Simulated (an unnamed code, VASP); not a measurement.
# Two plane-wave programs on Bi

```
Bi
1.0
    -2.02365    2.02365    1.87795
     2.02365   -2.02365    1.87795
     2.02365    2.02365   -1.87795
Bi
1
Direct
  0.00000 0.00000 0.00000
```

Alike in both runs: task single point; functional PBEsol; dispersion D3(BJ); k mesh 18 × 18 × 18; occupations gaussian, width 0.15 eV; no spin polarisation.

|  | VASP | unnamed code |
| --- | --- | --- |
| version | VASP 6.6.1 | unnamed code |
| potentials or method | VASP PAW PBE potentials, release 64 (Bi_d) | scalar-relativistic, plane waves, PAW |
| plane-wave cutoff (eV) | 520 | 420 |
| valence electrons in the cell | 15 | 15 |

VASP gave:

```
gap on the k mesh at the Fermi level (eV)                     : none
pressure (GPa)                                                : -4.3
traceless stress, the component that is largest in VASP (GPa) : 0.43
```

**Question.** Estimate the unnamed code's values.

**Answer.** gap on the k mesh at the Fermi level (eV): none; pressure (GPa): -4.2; traceless stress, the component that is largest in VASP (GPa): 0.43.

VASP's potentials were made for PBE, not for PBEsol. A gap of «none» marks a metal or a gap that the smearing closes.

Neither program's run includes spin-orbit coupling.

How long it took:

- unnamed code: 14 s of wall time on 1 thread of an Arm Neoverse N1, started by `dft run input.yaml --threads 1 --pin off --max-ram 2048MiB --backend cpu --events-out ev --progress --plain --runs-dir out`.

Each run was timed once on a host shared with other jobs, which can slow it. A time includes anything else that the run computed. The unnamed code was a development build.
